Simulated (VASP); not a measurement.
Input of a VASP 6.6.1 run:

Contents of INCAR:

```
PREC     = Accurate       # precision mode
ENCUT    = 500            # plane-wave cutoff, eV
EDIFF    = 1E-6           # SCF threshold, eV
ISMEAR   = -1             # smearing method
SIGMA    = 0.05           # smearing width, eV
LREAL    = False          # projectors in reciprocal space
LASPH    = True           # aspherical terms in the spheres
NELM     = 120            # most SCF steps
ALGO     = Normal         # electronic algorithm
ISIF     = 2              # what is computed and relaxed
LWAVE    = False          # write WAVECAR
LCHARG   = True           # write CHGCAR
GGA      = PE             # functional
LELF     = True           # ELF
LVHAR    = True         
NBANDS   = 21             # bands
GGA_COMPAT= False
```

KPOINTS

```
Automatic mesh
0
Gamma
  14 14 14
```

The input POSCAR:

```
GeW
1.0
    3.0815158092      0.0000000000      0.0000000000
    0.0000000000      3.0815158092      0.0000000000
    0.0000000000      0.0000000000      3.0815158092
W Ge
1 1
Direct
    0.0000000000      0.0000000000      0.0000000000
    0.5000000000      0.5000000000      0.5000000000
```

Potentials or basis: VASP PAW PBE potentials, release 64 (W_sv, Ge_d).

Run with:

```console
$ cat potpaw_PBE.64/W_sv/POTCAR potpaw_PBE.64/Ge_d/POTCAR > POTCAR
$ mpirun -np 1 vasp_std > vasp.out
```

(1) Predict the band gap on the k mesh.

(2) What does it give for the pressure?

## Answers

(1) zero (bands 14 and 15 overlap by 4.54 eV).

(2) 12.2 GPa.

Caveat: the cell stands under pressure; spin-orbit coupling is left out, which moves the levels of the heavy elements.

Timing: the PBE single point behind this (2 atoms in its input) took 40 s of wall time on one MPI rank of Intel Xeon 8481C. The host was shared with other jobs, which can slow a run.
